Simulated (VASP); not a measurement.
# Al12O in VASP: relaxation of the atoms with PBE

Aim: the relaxation of the atoms of Al12O with PBE.

All numbers are computed with VASP 6.6.1; they aren't measurements. Logs are shortened: lines on timing, memory, paths and dates and some standing lists are left out, and cuts for length are marked.

## 1. The cell of the first run

The cell holds a slab with vacuum, 13 atoms: a = 5.714 Å, b = 5.714 Å, c = 20.102 Å, α = 90.00°, β = 90.00°, γ = 120.00°.

## 2. Relaxation of the atoms, PBE

File INCAR:

```
ALGO = Normal
DIPOL = 0.5 0.5 0.325
EDIFF = 1E-7
EDIFFG = -0.025
ENCUT = 520
GGA = PE
IBRION = 2
IDIPOL = 3
ISIF = 2
ISMEAR = 0
LASPH = T
LCHARG = F
LDIPOL = T
LREAL = F
LWAVE = F
NELM = 80
NSW = 36
PREC = Accurate
SIGMA = 0.1
```

File KPOINTS:

```
k-points
0
Gamma
  6 6 1
```

File POSCAR:

```
Al12O
1.0
    5.7143028096      0.0000000000      0.0000000000
   -2.8571514048      4.9487313980      0.0000000000
    0.0000000000      0.0000000000     20.1016424764
Al O
12 1
Selective dynamics
Direct
    0.3333333333      0.1666666667      0.1989887147  F F F
    0.3333333333      0.6666666667      0.1989887147  F F F
    0.8333333333      0.1666666667      0.1989887147  F F F
    0.8333333333      0.6666666667      0.1989887147  F F F
    0.1666666667      0.3333333333      0.3134533099  F F F
    0.1666666667      0.8333333333      0.3134533099  F F F
    0.6666666667      0.3333333333      0.3134533099  F F F
    0.6666666667      0.8333333333      0.3134533099  F F F
    0.0000000000      0.0000000000      0.4279074452  F F F
    0.0000000000      0.5000000000      0.4279074452  F F F
    0.5000000000      0.0000000000      0.4279074452  F F F
    0.5000000000      0.5000000000      0.4279074452  F F F
    0.3333333333      0.1666666667      0.4602234347  F F T
```

Potentials or basis: VASP PAW PBE potentials, release 64 (Al, O).

Run with:

```bash
$ cat potpaw_PBE.64/Al/POTCAR potpaw_PBE.64/O/POTCAR > POTCAR
$ mpirun -np 1 vasp_std > vasp.out
```

OUTCAR:

```text
EDIFF = 1E-7
   EDIFFG = -0.025
   ENCUT = 520
   GGA = PE
   IBRION = 2
   ISIF = 2
   ISMEAR = 0
   LASPH = T
   LREAL = F
   NELM = 80
   NSW = 36
   PREC = Accurate

 ion  position               nearest neighbor table
   1  0.333  0.167  0.199-   5 2.83   6 2.83   7 2.83   4 2.86   2 2.86   2 2.86   4 2.86   3 2.86
                             3 2.86
   2  0.333  0.667  0.199-   6 2.83   5 2.83   8 2.83   3 2.86   1 2.86   1 2.86   3 2.86   4 2.86
                             4 2.86
   3  0.833  0.167  0.199-   7 2.83   8 2.83   5 2.83   4 2.86   2 2.86   4 2.86   2 2.86   1 2.86
                             1 2.86
   4  0.833  0.667  0.199-   8 2.83   7 2.83   6 2.83   3 2.86   1 2.86   3 2.86   1 2.86   2 2.86
                             2 2.86
   5  0.167  0.333  0.313-   9 2.83  12 2.83  10 2.83   1 2.83   2 2.83   3 2.83   8 2.86   6 2.86
                             6 2.86   8 2.86   7 2.86   7 2.86
   6  0.167  0.833  0.313-  10 2.83  11 2.83   9 2.83   2 2.83   1 2.83   4 2.83   7 2.86   5 2.86
                             5 2.86   7 2.86   8 2.86   8 2.86
   7  0.667  0.333  0.313-  11 2.83  10 2.83  12 2.83   3 2.83   4 2.83   1 2.83   8 2.86   6 2.86
                             8 2.86   6 2.86   5 2.86   5 2.86
   8  0.667  0.833  0.313-  12 2.83   9 2.83  11 2.83   4 2.83   3 2.83   2 2.83   7 2.86   5 2.86
                             7 2.86   5 2.86   6 2.86   6 2.86
   9  0.000  0.000  0.428-  13 1.77   5 2.83   8 2.83   6 2.83  12 2.86  10 2.86  10 2.86  12 2.86
                            11 2.86  11 2.86
  10  0.000  0.500  0.428-   6 2.83   7 2.83   5 2.83   9 2.86  11 2.86   9 2.86  11 2.86  12 2.86
                            12 2.86
  11  0.500  0.000  0.428-  13 1.77   7 2.83   6 2.83   8 2.83  12 2.86  10 2.86  12 2.86  10 2.86
                             9 2.86   9 2.86
  12  0.500  0.500  0.428-  13 1.77   8 2.83   5 2.83   7 2.83  11 2.86   9 2.86  11 2.86   9 2.86
                            10 2.86  10 2.86
  13  0.333  0.167  0.460-  12 1.77   9 1.77  11 1.77

  LATTYP: Found a hexagonal cell.
 ALAT       =     5.7143028096
 C/A-ratio  =     3.5177769093

  Lattice vectors:

 A1 = (   5.7143028096,   0.0000000000,   0.0000000000)
 A2 = (  -2.8571514048,   4.9487313980,   0.0000000000)
 A3 = (   0.0000000000,   0.0000000000,  20.1016424764)

Analysis of symmetry for initial positions (statically):
=====================================================================
 Subroutine PRICEL returns:
 Original cell was already a primitive cell.

 Routine SETGRP: Setting up the symmetry group for a
 hexagonal supercell.

 Subroutine GETGRP returns: Found  6 space group operations
 (whereof  2 operations were pure point group operations)
 out of a pool of 24 trial point group operations.

The static configuration has the point symmetry C_1h.
 The point group associated with its full space group is C_3v.

Analysis of symmetry for dynamics (positions and initial velocities):
=====================================================================
 Subroutine PRICEL returns:
 Original cell was already a primitive cell.

 Routine SETGRP: Setting up the symmetry group for a
 hexagonal supercell.

 Subroutine GETGRP returns: Found  6 space group operations
 (whereof  2 operations were pure point group operations)
 out of a pool of 24 trial point group operations.

The dynamic configuration has the point symmetry C_1h.
 The point group associated with its full space group is C_3v.

Analysis of constrained symmetry for selective dynamics:
=====================================================================
 Subroutine PRICEL returns:
 Original cell was already a primitive cell.

 Routine SETGRP: Setting up the symmetry group for a
 hexagonal supercell.

 Subroutine GETGRP returns: Found  6 space group operations
 (whereof  2 operations were pure point group operations)
 out of a pool of 24 trial point group operations.

The constrained configuration has the point symmetry C_1h.
 The point group associated with its full space group is C_3v.

 Subroutine INISYM returns: Found  6 space group operations
 (whereof  2 operations are pure point group operations),
 and found     1 'primitive' translations

----------------------------------------------------------------------------------------

                                     Primitive cell

  volume of cell :     568.4453

  direct lattice vectors                    reciprocal lattice vectors
     5.714302810  0.000000000  0.000000000     0.174999476  0.101035995  0.000000000
    -2.857151405  4.948731398  0.000000000     0.000000000  0.202071990  0.000000000
     0.000000000  0.000000000 20.101642476     0.000000000  0.000000000  0.049747179

  length of vectors
     5.714302810  5.714302810 20.101642476     0.202071990  0.202071990  0.049747179

  position of ions in fractional coordinates (direct lattice)
     0.333333333  0.166666667  0.198988715
     0.333333333  0.666666667  0.198988715
[... 28 lines left out ...]
----------------------------------------------------------------------------------------

 KPOINTS: k-points

Automatic generation of k-mesh.
 Grid dimensions read from file:
 generate k-points for:    6    6    1

 Generating k-lattice:

  Cartesian coordinates                     Fractional coordinates (reciprocal lattice)
     0.029166579  0.016839332  0.000000000     0.166666667  0.000000000  0.000000000
     0.000000000  0.033678665  0.000000000     0.000000000  0.166666667  0.000000000
     0.000000000  0.000000000  0.049747179     0.000000000  0.000000000  1.000000000

  Length of vectors
     0.033678665  0.033678665  0.049747179

  Shift w.r.t. Gamma in fractional coordinates (k-lattice)
     0.000000000  0.000000000  0.000000000

 Subroutine IBZKPT returns following result:
 ===========================================

 Found      7 irreducible k-points:

 Following reciprocal coordinates:
            Coordinates               Weight
  0.000000  0.000000  0.000000      1.000000
  0.166667  0.000000  0.000000      6.000000
  0.333333  0.000000  0.000000      6.000000
  0.500000  0.000000  0.000000      3.000000
  0.166667  0.166667  0.000000      6.000000
  0.333333  0.166667  0.000000     12.000000
  0.333333  0.333333  0.000000      2.000000
   k-points           NKPTS =      7   k-points in BZ     NKDIM =      7   number of bands    NBANDS=     28
   number of dos      NEDOS =    301   number of ions     NIONS =     13
   total plane-waves  NPLWV = 264600
   dimension x,y,z NGX =    42 NGY =   42 NGZ =  150
   dimension x,y,z NGXF=    84 NGYF=   84 NGZF=  300
   ions per type =              12   1
   NGX,Y,Z   is equivalent  to a cutoff of  12.22, 12.22, 12.41 a.u.
   NGXF,Y,Z  is equivalent  to a cutoff of  24.44, 24.44, 24.81 a.u.
 SYSTEM =  unknown system
   PREC   = accura    normal or accurate (medium, high low for compatibility)
   ISTART =      0    job   : 0-new  1-cont  2-samecut
   ICHARG =      2    charge: 1-file 2-atom 10-const
   ISPIN  =      1    spin polarized calculation?
   LNONCOLLINEAR =      F non collinear calculations
   LSORBIT =      F    spin-orbit coupling
   LASPH  =      T    aspherical Exc in radial PAW
   ENCUT  =  520.0 eV  38.22 Ry    6.18 a.u.  10.62 10.62 37.38*2*pi/ulx,y,z
   NELM   =     80;   NELMIN=  2; NELMDL= -5     # of ELM steps
   EDIFF  = 0.1E-06   stopping-criterion for ELM
   LREAL  =      F    real-space projection
   EDIFFG = -.3E-01   stopping-criterion for IOM
   NSW    =     36    number of steps for IOM
   IBRION =      2    ionic relax: 0-MD 1-quasi-New 2-CG
   NFREE  =      1    steps in history (QN), initial steepest desc. (CG)
   ISIF   =      2    stress and relaxation
   ISYM   =      2    0-nonsym 1-usesym 2-fastsym
   POTIM  = 0.5000    time-step for ionic-motion
   TEBEG  =    0.0;   TEEND  =   0.0 temperature during run
   PSTRESS=    0.0 pullay stress
   NELECT =      42.0000    total number of electrons
   NUPDOWN=      -1.0000    fix difference up-down
   EMIN   =  10.00;   EMAX   =-10.00  energy-range for DOS
   EFERMI =   0.00;   METHOD = LEGACY
   ISMEAR =     0;   SIGMA  =   0.10  broadening in eV -4-tet -1-fermi 0-gaus
   EFERMI_NEDOS =   21; number of points for ismear=-14 and -15
   IALGO  =     38    algorithm
   IMIX   =      4    mixing-type and parameters
     AMIX     =   0.40;   BMIX     =  1.00
     AMIX_MAG =   1.60;   BMIX_MAG =  1.00
  volume/ion in A,a.u.               =      43.73       295.08
  Fermi-wavevector in a.u.,A,eV,Ry     =   0.686955  1.298157  6.420689  0.471907
  Thomas-Fermi vector in A             =   1.767332
   LORBIT       =      0    0 simple, 1 ext, 2 COOP (PROOUT), +10 PAW based schemes
   GGA     = PE    functional components
   LHFCALC =     F    Hartree Fock is set to
   AEXX    =    0.0000 exact exchange contribution
   IVDW    =     0    specifies the selected vdW correction
   LEPSILON=     F    determine dielectric tensor
   LRPA    =     F    only Hartree local field effects (RPA)
 conjugate gradient relaxation of ions
 non-spin polarized calculation
 Gauss-broadening in eV      SIGMA  =   0.10
  energy-cutoff  :      520.00
  volume of cell :      568.45
 maximum number of plane-waves:     15351
   NGX = 21   NGY = 21   NGZ = 75

--------------------------------------- Ionic step        1  -------------------------------------------

 number of electron      42.0000005 magnetization

 Free energy of the ion-electron system (eV)
  ---------------------------------------------------
  ext. energy  EPLUGINS =         0.00000000
  ---------------------------------------------------
  free energy    TOTEN  =       -51.14880025 eV

  energy without entropy =      -51.11168535  energy(sigma->0) =      -51.13024280

------------------------ aborting loop because EDIFF is reached ----------------------------------------

  FORCE on cell =-STRESS in cart. coord.  units (eV):
  Direction    XX          YY          ZZ          XY          YZ          ZX
  --------------------------------------------------------------------------------------
  -------------------------------------------------------------------------------------
  Total       -0.0003741     -0.0003741      2.3012603     -0.0000000     -0.0000000      0.0000000
  in kB       -0.0010545     -0.0010545      6.4861600     -0.0000000     -0.0000000      0.0000000
  external PRESSURE =       2.1613503 kB  Pullay stress =       0.0000000 kB
[... 75 lines left out ...]
  FREE ENERGIE OF THE ION-ELECTRON SYSTEM (eV)
  ---------------------------------------------------
  free  energy   TOTEN  =       -51.2899078173 eV

  energy  without entropy=      -51.2525772941  energy(sigma->0) =      -51.27124256

 dipolmoment           0.000000      0.000000     -0.011745 electrons x Angstroem

--------------------------------------- Ionic step        3  -------------------------------------------

 number of electron      42.0000004 magnetization

------------------------ aborting loop because EDIFF is reached ----------------------------------------
[... 42 lines left out ...]
--------------------------------------- Ionic step        4  -------------------------------------------

 number of electron      42.0000005 magnetization

 dipolmoment           0.000000      0.000000      0.016138 electrons x Angstroem

 Free energy of the ion-electron system (eV)
  ---------------------------------------------------
  ext. energy  EPLUGINS =         0.00000000
  ---------------------------------------------------
  free energy    TOTEN  =       -51.34853815 eV

  energy without entropy =      -51.31045997  energy(sigma->0) =      -51.32949906

 E-fermi :   0.3728     XC(G=0):  -4.4879

 val. band max:        0.3489994278   @ k =   0.3333   0.1667   0.0000
 cond. band min:       0.4232837632   @ k =   0.1667   0.0000   0.0000
 fundamental gap:      0.0742843355
 Fermi energy:         0.3728415677

 k-point     1 :       0.0000    0.0000    0.0000
  band No.  band energies     occupation
      1     -19.8422      2.00000
      2     -10.2006      2.00000
      3      -8.3439      2.00000
      4      -6.5503      2.00000
      5      -6.5503      2.00000
      6      -5.5692      2.00000
[... 206 lines left out ...]
     27       2.6881      0.00000
     28       3.1267      0.00000

------------------------ aborting loop because EDIFF is reached ----------------------------------------

 vacuum level on the upper side and lower side of the slab       (xc-potential included)         0.015        -0.106

  FORCE on cell =-STRESS in cart. coord.  units (eV):
  Direction    XX          YY          ZZ          XY          YZ          ZX
  --------------------------------------------------------------------------------------
  -------------------------------------------------------------------------------------
  Total       -2.7568529     -2.7568529      0.5824829     -0.0000000      0.0000000      0.0000000
  in kB       -7.7702590     -7.7702590      1.6417427     -0.0000000      0.0000000      0.0000000
  external PRESSURE =      -4.6329251 kB  Pullay stress =       0.0000000 kB
[... 28 lines left out ...]
  FREE ENERGIE OF THE ION-ELECTRON SYSTEM (eV)
  ---------------------------------------------------
  free  energy   TOTEN  =       -51.3485381514 eV

  energy  without entropy=      -51.3104599727  energy(sigma->0) =      -51.32949906

 reached required accuracy - stopping structural energy minimisation

 vacuum level on the upper side and lower side of the slab         4.360         4.250
```

Run time: 16 min. Hardware: 1 thread of Intel Xeon 8259CL, shared host; peak memory 0.67 GiB.

Results:

```yaml
Free_energy: -51.3485 eV
Energy_gained_by_relaxing: 15.4 meV/atom
Ionic_steps: 4
Band_gap_on_the_k_mesh: zero (bands 21 and 22 overlap by 0.54 eV)
```

The path:
```tsv
step	energy change (eV)	largest force on free atoms (eV/Å)	pressure (GPa)
1	0.0000	1.9379	0.22
2	-0.1411	1.0691	-0.11
3	-0.1997	0.0360	-0.45
4	-0.1997	0.0025	-0.46
```

Final structure:
```yaml
crystal:
  lattice:
    - [5.71430, 0.00000, 0.00000]
    - [-2.85715, 4.94873, 0.00000]
    - [0.00000, 0.00000, 20.10164]
  atoms:
    - { symbol: Al, position: [0.33333, 0.16667, 0.19899] }
    - { symbol: Al, position: [0.33333, 0.66667, 0.19899] }
    - { symbol: Al, position: [0.83333, 0.16667, 0.19899] }
    - { symbol: Al, position: [0.83333, 0.66667, 0.19899] }
    - { symbol: Al, position: [0.16667, 0.33333, 0.31345] }
    - { symbol: Al, position: [0.16667, 0.83333, 0.31345] }
    - { symbol: Al, position: [0.66667, 0.33333, 0.31345] }
    - { symbol: Al, position: [0.66667, 0.83333, 0.31345] }
    - { symbol: Al, position: [0.00000, 0.00000, 0.42791] }
    - { symbol: Al, position: [0.00000, 0.50000, 0.42791] }
    - { symbol: Al, position: [0.50000, 0.00000, 0.42791] }
    - { symbol: Al, position: [0.50000, 0.50000, 0.42791] }
    - { symbol: O, position: [0.33333, 0.16667, 0.47034] }
```

Levels at points of the mesh, in eV from the Fermi level:
```csv
k point,band 19,band 20,band 21,band 22,band 23,band 24
"(0.00, 0.00, 0.00)",-2.52,-1.59,-0.40,-0.40,-0.27,0.81
"(0.50, 0.00, 0.00)",-0.55,-0.35,-0.32,0.23,0.82,1.28
```

The gap in the log of VASP goes by the Fermi energy; the results here count the filled bands.